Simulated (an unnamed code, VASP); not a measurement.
Ta2N: VASP beside the unnamed code

```xyz
3
Lattice="3.0064 0.0000 0.0000 -1.5032 2.6036 0.0000 0.0000 0.0000 4.7004" Properties=species:S:1:pos:R:3 pbc="T T T"
Ta    1.5032    0.8679    3.5098
Ta    0.0000    1.7357    1.1907
N     0.0000    0.0000    0.0000
```

Alike in both runs: task single point; functional LDA; k mesh 18 × 18 × 10; occupations gaussian, width 0.15 eV; no spin polarisation.

|  | VASP | unnamed code |
| --- | --- | --- |
| version | VASP 6.6.1 | unnamed code |
| potentials or method | VASP PAW LDA potentials, release 64 (Ta_pv, N), cutoff 520 eV | scalar-relativistic, plane waves, PAW |
| valence electrons in the cell | 27 | 31 |

|  | VASP | unnamed code | unnamed code less VASP |
| --- | --- | --- | --- |
| gap on the k mesh at the Fermi level (eV) | none | none | - |
| pressure (GPa) | 21.6 | 19.6 | -1.94 |
| traceless stress, the component that is largest in VASP (GPa) | -0.03 | 0.08 | +0.104 |
| rms of the force components (eV/Å) | 0.239 | 0.211 | -0.0280 |

LDA's correlation is that of Perdew and Zunger in VASP and of Perdew and Wang (1992) in the unnamed code. Atom by atom the forces differ by 0.028 eV/Å (rms over components). A gap of «none» marks a metal or a gap that the smearing closes. VASP's potentials hold 27 valence electrons a cell and the unnamed code's 31, so a difference there can come from the potentials and not from the codes.

Neither program's run includes spin-orbit coupling.

How long it took:

- unnamed code: 13 s of wall time on 2 threads of an Arm Neoverse N1, started by `dft run input.yaml --threads 2 --pin off --max-ram 4096MiB --backend cpu --events-out ev --progress --plain --runs-dir out`.

Each time is that of a single run on a host shared with other jobs, which can slow it. A run may also have computed things that aren't shown. The unnamed code was a development build. These times show the scale of the cost.
